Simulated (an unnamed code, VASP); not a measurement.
BiS4 in VASP and in the unnamed code

```
CELL_PARAMETERS angstrom
6.39007 0.00000 0.00000
0.00000 6.39007 0.00000
0.00000 0.00000 4.03444
ATOMIC_POSITIONS crystal
Bi 0.00000 0.00000 0.50000
S 0.65864 0.00000 0.00000
S 0.34136 0.00000 0.00000
S 0.00000 0.65864 0.00000
S 0.00000 0.34136 0.00000
```

Alike in both runs: functional PBE; k mesh 6 × 6 × 10; occupations gaussian, width 0.1 eV; no spin polarisation.

The unnamed code relaxed the structure, and its values are those at the end. VASP's run is a single point on that final structure, the one shown.

|  | VASP | unnamed code |
| --- | --- | --- |
| version | VASP 6.6.1 | unnamed code |
| potentials or method | VASP PAW PBE potentials, release 64 (Bi_d, S) | scalar-relativistic, plane waves, PAW |
| plane-wave cutoff (eV) | 520 | 420 |
| valence electrons in the cell | 39 | 39 |

|  | VASP | unnamed code | unnamed code less VASP |
| --- | --- | --- | --- |
| gap on the k mesh at the Fermi level (eV) | none | none | - |
| pressure (GPa) | -0.2 | 0.0 | +0.19 |
| rms of the force components (eV/Å) | 0.072 | 0.003 | -0.0690 |

A gap of «none» marks a metal or a gap that the smearing closes. With one functional, cell and mesh, what is left measures potentials, basis and numerics. The unnamed code's warnings: xc potential rough in thin density.

Neither program's run includes spin-orbit coupling.

Cost of the runs:

- unnamed code: 75 s of wall time on 1 thread of an Arm Neoverse V1, started by `dft run input.yaml --threads 1 --pin off --max-ram 2560MiB --backend cpu --events-out ev --progress --plain --runs-dir out`.

Each time is that of a single run on a host shared with other jobs, which can slow it. The unnamed code's time covers its whole relaxation, of 4 steps. The unnamed code was a development build. These times show the scale of the cost.
